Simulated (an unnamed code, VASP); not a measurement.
## CdC2: VASP beside the unnamed code

Contents of INCAR:

```
SYSTEM = CdC2
  ALGO = Normal
  EDIFF = 1E-7
  EDIFFG = -0.05
  ENCUT = 600
  IBRION = 2
  ISIF = 3
  ISMEAR = 0
  LASPH = .True.
  LCHARG = .False.
  LREAL = .False.
  LWAVE = .False.
  NELM = 100
  NSW = 100
  PREC = Accurate
  SIGMA = 0.1
```

File KPOINTS:

```
k-points
0
Gamma
  8 8 8
  0 0 0
```

The input POSCAR:

```
CdC2
1.0
   -1.7833289526      1.7833289526      2.9521903650
    1.7833289526     -1.7833289526      2.9521903650
    1.7833289526      1.7833289526     -2.9521903650
Cd C
1 2
Direct
    0.0000000000      0.0000000000      0.0000000000
    0.5978927200      0.5978927200      0.0000000000
    0.4021072800      0.4021072800      0.0000000000
```

Input for the unnamed code:

```yaml
crystal:
  lattice:
    - [-1.7833289526, 1.7833289526, 2.952190365]
    - [1.7833289526, -1.7833289526, 2.952190365]
    - [1.7833289526, 1.7833289526, -2.952190365]
  atoms:
    - { symbol: Cd, position: [0.0, 0.0, 0.0] }
    - { symbol: C, position: [0.59789272, 0.59789272, 0.0] }
    - { symbol: C, position: [0.40210728, 0.40210728, 0.0] }
basis:
  ecutwfc: 420
kpoints:
  mp_grid: { grid: [8, 8, 8] }
hamiltonian:
  xc: lda
scf:
  occupations: { method: gaussian, width: 0.1 }
output:
  forces: true
  stress: true
  eigenvalues: true
relax:
  adjacent_minimum: "off"
  f_tol: 0.05
  max_steps: 80
  cell: { stress_tol: 0.5 }
```

Alike in both runs: task relaxation of cell and atoms; functional LDA; k mesh 8 × 8 × 8; occupations gaussian, width 0.1 eV; no spin polarisation.

```csv
,VASP,unnamed code
version,VASP 6.6.1,unnamed code
potentials or method,"VASP PAW LDA potentials, release 64 (Cd, C), cutoff 600 eV","scalar-relativistic, plane waves, PAW"
valence electrons in the cell,20,28
```

VASP gave:

- gap on the k mesh at the Fermi level, each at its own relaxed structure (eV): 3.27
- relaxed volume (Å³/atom): 14.83
- relaxed cell length with the largest relative difference (Å): 3.944

Problem. Which values does the unnamed code return?

Solution. gap on the k mesh at the Fermi level, each at its own relaxed structure (eV): 3.25; relaxed volume (Å³/atom): 15.01; relaxed cell length with the largest relative difference (Å): 3.951.

LDA's correlation is that of Perdew and Zunger in VASP and of Perdew and Wang (1992) in the unnamed code. VASP's potentials hold 20 valence electrons a cell and the unnamed code's 28, so a difference there can come from the potentials and not from the codes.

Noted on VASP's run: the volume moved by over 15 %.
